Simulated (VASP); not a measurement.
# TlCl (Pm-3m) in VASP: notebook, part 2 of 2

VASP 6.6.1.

## (5) Single point, PBE

INCAR reads:

```
PREC = Accurate ; ENCUT = 500
EDIFF = 1E-6 ; ISMEAR = 0
SIGMA = 0.01 ; LREAL = F
LASPH = T ; NELM = 120
ALGO = Normal ; ISIF = 2
LWAVE = F ; LCHARG = F
GGA = PE ; NBANDS = 17
GGA_COMPAT = F
```

KPOINTS reads:

```
Automatic mesh
0
Gamma
  8 8 8
```

POSCAR reads:

```
TlCl
1.0
    3.7936346945      0.0000000000      0.0000000000
    0.0000000000      3.7936346945      0.0000000000
    0.0000000000      0.0000000000      3.7936346945
Tl Cl
1 1
Direct
    0.0000000000      0.0000000000      0.0000000000
    0.5000000000      0.5000000000      0.5000000000
```

Command:

```
cat potpaw_PBE.64/Tl_d/POTCAR potpaw_PBE.64/Cl/POTCAR > POTCAR
mpirun -np 1 vasp_std > vasp.out
```

Run time: 8.6 s. Hardware: 1 thread of Intel Xeon 6975P-C (Granite Rapids), shared host; peak memory 0.17 GiB.

Results (log left out):

- Free energy: -5.9851 eV
- Pressure: 2.2 GPa
- Band gap on the k mesh: 2.00 eV, direct

Levels at points of the mesh, in eV from the valence-band top:
| k point | band 7 | band 8 | band 9 | band 10 | band 11 | band 12 | band 13 | band 14 |
| --- | --- | --- | --- | --- | --- | --- | --- | --- |
| (0.00, 0.00, 0.00) | -4.64 | -1.68 | -1.68 | -1.68 | 7.75 | 7.75 | 7.94 | 7.94 |
| (0.50, 0.00, 0.00) | -5.65 | -1.22 | -1.22 | 0.00 | 2.00 | 6.57 | 6.57 | 8.66 |
| (0.50, 0.50, 0.00) | -3.42 | -3.22 | -3.22 | -1.18 | 4.91 | 4.91 | 8.42 | 8.60 |
| (0.50, 0.50, 0.50) | -2.18 | -2.18 | -2.18 | -2.13 | 2.41 | 2.41 | 2.41 | 13.02 |

Caveat: spin-orbit coupling is left out, which moves the levels of the heavy elements. A k mesh can miss the band edges.

## (6) Single point, HSE06

POSCAR is that of step 5.

INCAR.step1 reads:

```
ALGO = Normal
EDIFF = 1E-5
ENCUT = 400
GGA = PE
GGA_COMPAT = False
ISIF = 2
ISMEAR = 0
LASPH = True
LREAL = False
LWAVE = True
NBANDS = 17
NELM = 120
PREC = Accurate
SIGMA = 0.01
```

INCAR.step2 reads:

```
ALGO = Normal
EDIFF = 1E-6
ENCUT = 400
GGA = PE
GGA_COMPAT = False
HFSCREEN = 0.2079
ISIF = 2
ISMEAR = 0
ISTART = 1
LASPH = True
LCHARG = True
LELF = True
LHFCALC = True
LREAL = False
LVHAR = True
LWAVE = False
NBANDS = 17
NELM = 120
PREC = Accurate
PRECFOCK = Normal
SIGMA = 0.01
```

KPOINTS reads:

```
k-points
0
Gamma
  4 4 4
```

Potentials or basis: VASP PAW PBE potentials, release 64 (Tl_d, Cl).

Command:

```
cat potpaw_PBE.64/Tl_d/POTCAR potpaw_PBE.64/Cl/POTCAR > POTCAR
cp INCAR.step1 INCAR
mpirun -np 1 vasp_std > vasp.out
cp INCAR.step2 INCAR
mpirun -np 1 vasp_std > vasp.out
```

OUTCAR:

```text
EDIFF = 1E-6
   ENCUT = 400
   GGA = PE
   HFSCREEN = 0.2079
   ISIF = 2
   ISMEAR = 0
   ISTART = 1
   LASPH = True
   LHFCALC = True
   LREAL = False
   NELM = 120
   PREC = Accurate
   PRECFOCK = Normal

 ion  position               nearest neighbor table
   1  0.000  0.000  0.000-   2 3.29   2 3.29   2 3.29   2 3.29   2 3.29   2 3.29   2 3.29   2 3.29

   2  0.500  0.500  0.500-   1 3.29   1 3.29   1 3.29   1 3.29   1 3.29   1 3.29   1 3.29   1 3.29

  LATTYP: Found a simple cubic cell.
 ALAT       =     3.7936346945

  Lattice vectors:

 A1 = (   3.7936346945,   0.0000000000,   0.0000000000)
 A2 = (   0.0000000000,   3.7936346945,   0.0000000000)
 A3 = (   0.0000000000,   0.0000000000,   3.7936346945)

Analysis of symmetry for initial positions (statically):
=====================================================================
 Subroutine PRICEL returns:
 Original cell was already a primitive cell.

 Routine SETGRP: Setting up the symmetry group for a
 simple cubic supercell.

 Subroutine GETGRP returns: Found 48 space group operations
 (whereof 48 operations were pure point group operations)
 out of a pool of 48 trial point group operations.

The static configuration has the point symmetry O_h .

Analysis of symmetry for dynamics (positions and initial velocities):
=====================================================================
 Subroutine PRICEL returns:
 Original cell was already a primitive cell.

 Routine SETGRP: Setting up the symmetry group for a
 simple cubic supercell.

 Subroutine GETGRP returns: Found 48 space group operations
 (whereof 48 operations were pure point group operations)
 out of a pool of 48 trial point group operations.

The dynamic configuration has the point symmetry O_h .

 Subroutine INISYM returns: Found 48 space group operations
 (whereof 48 operations are pure point group operations),
 and found     1 'primitive' translations

[... 105 lines left out ...]
   LHFCALC =     T    Hartree Fock is set to
   PRECFOCK=normal    Normal, Fast or Accurate (Low or Medium for compatibility)
   ENCUT4O =  -1.0   cutoff for four orbital integrals eV
   NKREDX  =     1    reduce k-point grid by
   NKREDY  =     1    reduce k-point grid by
   NKREDZ  =     1    reduce k-point grid by
   AEXX    =    0.2500 exact exchange contribution
   HFSCREEN=    0.2079 screening length (either q_TF or 0.3 A-1)
   HFSCREENC=   0.2079 screening length for correlation (either q_TF or 0.3 A-1)
   ENCUTFOCK=  -1.0 apply spherical cutoff to Coloumb kernel
   IVDW    =     0    specifies the selected vdW correction
   LEPSILON=     F    determine dielectric tensor
   LRPA    =     F    only Hartree local field effects (RPA)
 non-spin polarized calculation
 Gauss-broadening in eV      SIGMA  =   0.01
  energy-cutoff  :      400.00
  volume of cell :       54.60
 maximum number of plane-waves:      1021
 NGX is ok and might be reduce to    28
  NGX = 20; NGY = 20; NGZ = 20

 number of electron      20.0000001 magnetization

 Free energy of the ion-electron system (eV)
  ---------------------------------------------------
  ext. energy  EPLUGINS =         0.00000000
  ---------------------------------------------------
  free energy    TOTEN  =        -7.14658197 eV

  energy without entropy =       -7.14658197  energy(sigma->0) =       -7.14658197

 E-fermi :   2.6099     XC(G=0):  -7.7067

 val. band max:        2.5546774816   @ k =   0.5000   0.0000   0.0000
 cond. band min:       5.2955892117   @ k =   0.5000   0.0000   0.0000
 fundamental gap:      2.7409117301
 Fermi energy:         2.6098911343

 k-point     1 :       0.0000    0.0000    0.0000
  band No.  band energies     occupation
      1     -13.0043      2.00000
      2      -8.7401      2.00000
      3      -8.7401      2.00000
      4      -8.4799      2.00000
      5      -8.4799      2.00000
      6      -8.4799      2.00000
[... 177 lines left out ...]
      4      -8.6881      2.00000
      5      -8.3910      2.00000
      6      -8.3910      2.00000
[... 9 lines left out ...]
     16      16.8126      0.00000
     17      21.1687      0.00000

------------------------ aborting loop because EDIFF is reached ----------------------------------------

  FORCE on cell =-STRESS in cart. coord.  units (eV):
  Direction    XX          YY          ZZ          XY          YZ          ZX
  --------------------------------------------------------------------------------------
  -------------------------------------------------------------------------------------
  Total        0.6442303      0.6442303      0.6442303      0.0000000      0.0000000      0.0000000
  in kB       18.9053706     18.9053706     18.9053706      0.0000000      0.0000000      0.0000000
  external PRESSURE =      18.9053706 kB  Pullay stress =       0.0000000 kB

 VOLUME and BASIS-vectors are now :
 -----------------------------------------------------------------------------
  energy-cutoff  :      400.00
  volume of cell :       54.60
      direct lattice vectors                 reciprocal lattice vectors
     3.793634695  0.000000000  0.000000000     0.263599445  0.000000000  0.000000000
     0.000000000  3.793634695  0.000000000     0.000000000  0.263599445  0.000000000
     0.000000000  0.000000000  3.793634695     0.000000000  0.000000000  0.263599445

 POSITION                                       TOTAL-FORCE (eV/Angst)
 -----------------------------------------------------------------------------------
      0.00000      0.00000      0.00000         0.000000      0.000000      0.000000
      1.89682      1.89682      1.89682         0.000000      0.000000      0.000000
 -----------------------------------------------------------------------------------
    total drift:                                0.000001      0.000001      0.000001

  FREE ENERGIE OF THE ION-ELECTRON SYSTEM (eV)
  ---------------------------------------------------
  free  energy   TOTEN  =        -7.1465819715 eV

  energy  without entropy=       -7.1465819715  energy(sigma->0) =       -7.14658197
```

OUTCAR.step1:

```text
EDIFF = 1E-5
   ENCUT = 400
   GGA = PE
   ISIF = 2
   ISMEAR = 0
[... 406 lines left out ...]
 -----------------------------------------------------------------------------------
      0.00000      0.00000      0.00000         0.000000      0.000000      0.000000
      1.89682      1.89682      1.89682         0.000000      0.000000      0.000000
 -----------------------------------------------------------------------------------
    total drift:                               -0.000000      0.000000      0.000000

  FREE ENERGIE OF THE ION-ELECTRON SYSTEM (eV)
  ---------------------------------------------------
  free  energy   TOTEN  =        -5.9770778715 eV

  energy  without entropy=       -5.9770778715  energy(sigma->0) =       -5.97707787
```

Wall time 2.5 min (1 thread of Intel Xeon 6975P-C (Granite Rapids), shared host); peak memory 0.26 GiB.

Results:

```yaml
Free_energy: -7.1466 eV
Pressure: 1.9 GPa
Band_gap_on_the_k_mesh: 2.74 eV, direct
```

Caveat: the PAW data sets were made with another functional, which shifts forces and pressure a little; spin-orbit coupling is left out, which moves the levels of the heavy elements.

## (7) Single point, HSE06

POSCAR is that of step 6.

INCAR.step1 reads:

```
SYSTEM = TlCl
PREC     = Accurate       ! precision mode
ENCUT    = 400            ! plane-wave cutoff, eV
EDIFF    = 1E-5           ! SCF threshold, eV
ISMEAR   = 0              ! smearing method
SIGMA    = 0.01           ! smearing width, eV
LREAL    = .FALSE.        ! projectors in reciprocal space
LASPH    = .TRUE.         ! aspherical terms in the spheres
NELM     = 120            ! most SCF steps
ALGO     = Normal         ! electronic algorithm
ISIF     = 2              ! what is computed and relaxed
LWAVE    = .TRUE.         ! write WAVECAR
LCHARG   = .FALSE.        ! write CHGCAR
GGA      = PE             ! functional
NBANDS   = 17             ! bands
GGA_COMPAT= .FALSE.
```

INCAR.step2 reads:

```
SYSTEM = TlCl
PREC     = Accurate       ! precision mode
ENCUT    = 400            ! plane-wave cutoff, eV
EDIFF    = 1E-6           ! SCF threshold, eV
ISMEAR   = 0              ! smearing method
SIGMA    = 0.01           ! smearing width, eV
LREAL    = .FALSE.        ! projectors in reciprocal space
LASPH    = .TRUE.         ! aspherical terms in the spheres
NELM     = 120            ! most SCF steps
ALGO     = Normal         ! electronic algorithm
ISIF     = 2              ! what is computed and relaxed
LWAVE    = .FALSE.        ! write WAVECAR
LCHARG   = .FALSE.        ! write CHGCAR
GGA      = PE             ! functional
LHFCALC  = .TRUE.         ! exact exchange
HFSCREEN = 0.2079         ! screening, 1/A
PRECFOCK = Normal       
ISTART   = 1            
NBANDS   = 17             ! bands
GGA_COMPAT= .FALSE.
```

KPOINTS reads:

```
regular mesh
0
G
  4 4 4
  0 0 0
```

Potentials or basis: VASP PAW PBE potentials, release 64 (Tl_d, Cl).

Command:

```
cat potpaw_PBE.64/Tl_d/POTCAR potpaw_PBE.64/Cl/POTCAR > POTCAR
cp INCAR.step1 INCAR
mpirun -np 1 vasp_std > vasp.out
cp INCAR.step2 INCAR
mpirun -np 1 vasp_std > vasp.out
```

OUTCAR:

```text
SYSTEM = TlCl
   PREC = Accurate
   ENCUT = 400
   EDIFF = 1E-6
   ISMEAR = 0
   LREAL = .FALSE.
   LASPH = .TRUE.
   NELM = 120
   ISIF = 2
   GGA = PE
   LHFCALC = .TRUE.
   HFSCREEN = 0.2079
   PRECFOCK = Normal
   ISTART = 1

 ion  position               nearest neighbor table
   1  0.000  0.000  0.000-   2 3.29   2 3.29   2 3.29   2 3.29   2 3.29   2 3.29   2 3.29   2 3.29

   2  0.500  0.500  0.500-   1 3.29   1 3.29   1 3.29   1 3.29   1 3.29   1 3.29   1 3.29   1 3.29

  LATTYP: Found a simple cubic cell.
 ALAT       =     3.7936346945

  Lattice vectors:

 A1 = (   3.7936346945,   0.0000000000,   0.0000000000)
 A2 = (   0.0000000000,   3.7936346945,   0.0000000000)
 A3 = (   0.0000000000,   0.0000000000,   3.7936346945)

Analysis of symmetry for initial positions (statically):
=====================================================================
 Subroutine PRICEL returns:
 Original cell was already a primitive cell.

 Routine SETGRP: Setting up the symmetry group for a
 simple cubic supercell.

 Subroutine GETGRP returns: Found 48 space group operations
 (whereof 48 operations were pure point group operations)
 out of a pool of 48 trial point group operations.

The static configuration has the point symmetry O_h .

Analysis of symmetry for dynamics (positions and initial velocities):
=====================================================================
 Subroutine PRICEL returns:
 Original cell was already a primitive cell.

 Routine SETGRP: Setting up the symmetry group for a
 simple cubic supercell.

 Subroutine GETGRP returns: Found 48 space group operations
 (whereof 48 operations were pure point group operations)
 out of a pool of 48 trial point group operations.

The dynamic configuration has the point symmetry O_h .

 Subroutine INISYM returns: Found 48 space group operations
 (whereof 48 operations are pure point group operations),
 and found     1 'primitive' translations

[... 105 lines left out ...]
   LHFCALC =     T    Hartree Fock is set to
   PRECFOCK=normal    Normal, Fast or Accurate (Low or Medium for compatibility)
   ENCUT4O =  -1.0   cutoff for four orbital integrals eV
   NKREDX  =     1    reduce k-point grid by
   NKREDY  =     1    reduce k-point grid by
   NKREDZ  =     1    reduce k-point grid by
   AEXX    =    0.2500 exact exchange contribution
   HFSCREEN=    0.2079 screening length (either q_TF or 0.3 A-1)
   HFSCREENC=   0.2079 screening length for correlation (either q_TF or 0.3 A-1)
   ENCUTFOCK=  -1.0 apply spherical cutoff to Coloumb kernel
   IVDW    =     0    specifies the selected vdW correction
   LEPSILON=     F    determine dielectric tensor
   LRPA    =     F    only Hartree local field effects (RPA)
 non-spin polarized calculation
 Gauss-broadening in eV      SIGMA  =   0.01
  energy-cutoff  :      400.00
  volume of cell :       54.60
 maximum number of plane-waves:      1021
 NGX is ok and might be reduce to    28
  NGX = 20; NGY = 20; NGZ = 20

 number of electron      20.0000001 magnetization

 Free energy of the ion-electron system (eV)
  ---------------------------------------------------
  ext. energy  EPLUGINS =         0.00000000
  ---------------------------------------------------
  free energy    TOTEN  =        -7.14658197 eV

  energy without entropy =       -7.14658197  energy(sigma->0) =       -7.14658197

 E-fermi :   2.6099     XC(G=0):  -7.7067

 val. band max:        2.5546774816   @ k =   0.5000   0.0000   0.0000
 cond. band min:       5.2955892117   @ k =   0.5000   0.0000   0.0000
 fundamental gap:      2.7409117301
 Fermi energy:         2.6098911343

 k-point     1 :       0.0000    0.0000    0.0000
  band No.  band energies     occupation
      1     -13.0043      2.00000
      2      -8.7401      2.00000
      3      -8.7401      2.00000
      4      -8.4799      2.00000
      5      -8.4799      2.00000
      6      -8.4799      2.00000
[... 177 lines left out ...]
      4      -8.6881      2.00000
      5      -8.3910      2.00000
      6      -8.3910      2.00000
[... 9 lines left out ...]
     16      16.8126      0.00000
     17      21.1687      0.00000

------------------------ aborting loop because EDIFF is reached ----------------------------------------

  FORCE on cell =-STRESS in cart. coord.  units (eV):
  Direction    XX          YY          ZZ          XY          YZ          ZX
  --------------------------------------------------------------------------------------
  -------------------------------------------------------------------------------------
  Total        0.6442303      0.6442303      0.6442303      0.0000000      0.0000000      0.0000000
  in kB       18.9053706     18.9053706     18.9053706      0.0000000      0.0000000      0.0000000
  external PRESSURE =      18.9053706 kB  Pullay stress =       0.0000000 kB

 VOLUME and BASIS-vectors are now :
 -----------------------------------------------------------------------------
  energy-cutoff  :      400.00
  volume of cell :       54.60
      direct lattice vectors                 reciprocal lattice vectors
     3.793634695  0.000000000  0.000000000     0.263599445  0.000000000  0.000000000
     0.000000000  3.793634695  0.000000000     0.000000000  0.263599445  0.000000000
     0.000000000  0.000000000  3.793634695     0.000000000  0.000000000  0.263599445

 POSITION                                       TOTAL-FORCE (eV/Angst)
 -----------------------------------------------------------------------------------
      0.00000      0.00000      0.00000         0.000000      0.000000      0.000000
      1.89682      1.89682      1.89682         0.000000      0.000000      0.000000
 -----------------------------------------------------------------------------------
    total drift:                                0.000001      0.000001      0.000001

  FREE ENERGIE OF THE ION-ELECTRON SYSTEM (eV)
  ---------------------------------------------------
  free  energy   TOTEN  =        -7.1465819715 eV

  energy  without entropy=       -7.1465819715  energy(sigma->0) =       -7.14658197
```

OUTCAR.step1:

```text
SYSTEM = TlCl
   PREC = Accurate
   ENCUT = 400
   EDIFF = 1E-5
   ISMEAR = 0
   LREAL = .FALSE.
   LASPH = .TRUE.
[... 406 lines left out ...]
      0.00000      0.00000      0.00000         0.000000      0.000000      0.000000
      1.89682      1.89682      1.89682         0.000000      0.000000      0.000000
 -----------------------------------------------------------------------------------
    total drift:                               -0.000000      0.000000      0.000000

  FREE ENERGIE OF THE ION-ELECTRON SYSTEM (eV)
  ---------------------------------------------------
  free  energy   TOTEN  =        -5.9770778715 eV

  energy  without entropy=       -5.9770778715  energy(sigma->0) =       -5.97707787
```

OSZICAR.step1:

```text
N       E                     dE             d eps       ncg     rms          rms(c)
DAV:   1     0.789747307527E+02    0.78975E+02   -0.87848E+03   372   0.833E+02
DAV:   2    -0.350909289827E+01   -0.82484E+02   -0.79820E+02   416   0.198E+02
DAV:   3    -0.634410294288E+01   -0.28350E+01   -0.28246E+01   385   0.329E+01
DAV:   4    -0.636339920687E+01   -0.19296E-01   -0.19294E-01   452   0.327E+00
DAV:   5    -0.636361737430E+01   -0.21817E-03   -0.21817E-03   420   0.320E-01    0.337E+00
DAV:   6    -0.600391288103E+01    0.35970E+00   -0.62305E-01   405   0.416E+00    0.216E+00
DAV:   7    -0.597802258629E+01    0.25890E-01   -0.11122E-01   378   0.161E+00    0.131E+00
DAV:   8    -0.597728505222E+01    0.73753E-03   -0.18541E-02   401   0.914E-01    0.266E-01
DAV:   9    -0.597691941443E+01    0.36564E-03   -0.12784E-03   392   0.191E-01    0.115E-01
DAV:  10    -0.597708684975E+01   -0.16744E-03   -0.46971E-04   349   0.113E-01    0.451E-02
DAV:  11    -0.597707787152E+01    0.89782E-05   -0.35237E-05   386   0.368E-02
   1 F= -.59770779E+01 E0= -.59770779E+01  d E =-.861231E-38
```

It took 2.6 min on 1 thread of Intel Xeon 6975P-C (Granite Rapids), shared host; peak memory 0.25 GiB.

Results:

| Property | Result |
| --- | --- |
| Free energy | -7.1466 eV |
| Pressure | 1.9 GPa |
| Band gap on the k mesh | 2.74 eV, direct |

Levels at points of the mesh, in eV from the valence-band top:
```tsv
k point	band 7	band 8	band 9	band 10	band 11	band 12	band 13	band 14
(0.00, 0.00, 0.00)	-4.81	-2.07	-2.07	-2.07	8.66	8.66	9.09	9.09
(0.50, 0.00, 0.00)	-6.15	-1.58	-1.58	0.00	2.74	7.58	7.58	9.63
(0.50, 0.50, 0.00)	-3.69	-3.69	-3.46	-1.53	5.83	5.83	9.38	9.81
(0.50, 0.50, 0.50)	-2.64	-2.64	-2.64	-2.01	3.16	3.16	3.16	14.26
```

Caveat: the PAW data sets were made with another functional, which shifts forces and pressure a little; spin-orbit coupling is left out, which moves the levels of the heavy elements. A k mesh can miss the band edges.

## (8) Overview

| level | k mesh | cutoff (eV) | grid for exact exchange (PRECFOCK) | screening parameter | gap on the mesh (eV) | pressure (GPa) |
| --- | --- | --- | --- | --- | --- | --- |
| PBE | 6 × 6 × 6 | 500 | - | - | 2.00 | 2.2 |
| r2SCAN | 4 × 4 × 4 | 550 | - | - | 2.42 | 1.1 |
| PBE | 8 × 8 × 8 | 500 | - | - | 2.00 | 2.2 |
| HSE06 | 4 × 4 × 4 | 400 | Normal | 0.2079 1/Å | 2.74 | 1.9 |

Alike in all rows: task single point; potentials or basis VASP PAW PBE potentials, release 64 (Tl_d, Cl); no spin polarisation; cell as given; smearing gaussian 0.01 eV.

On the cell as given the gap runs from 2.00 eV (PBE) to 2.74 eV (HSE06); the meshes differ, which moves gaps too. The pressure there spans 1.1 GPa (r2SCAN) to 2.2 GPa (PBE); a positive pressure means that this level wants a larger cell, a negative one a smaller.

Caveats: spin-orbit coupling is left out, which moves the levels of the heavy elements; the PAW data sets were made with another functional, which shifts forces and pressure a little (some runs).

Total energies depend on the potentials used, so only differences within one code and one set of settings carry meaning.
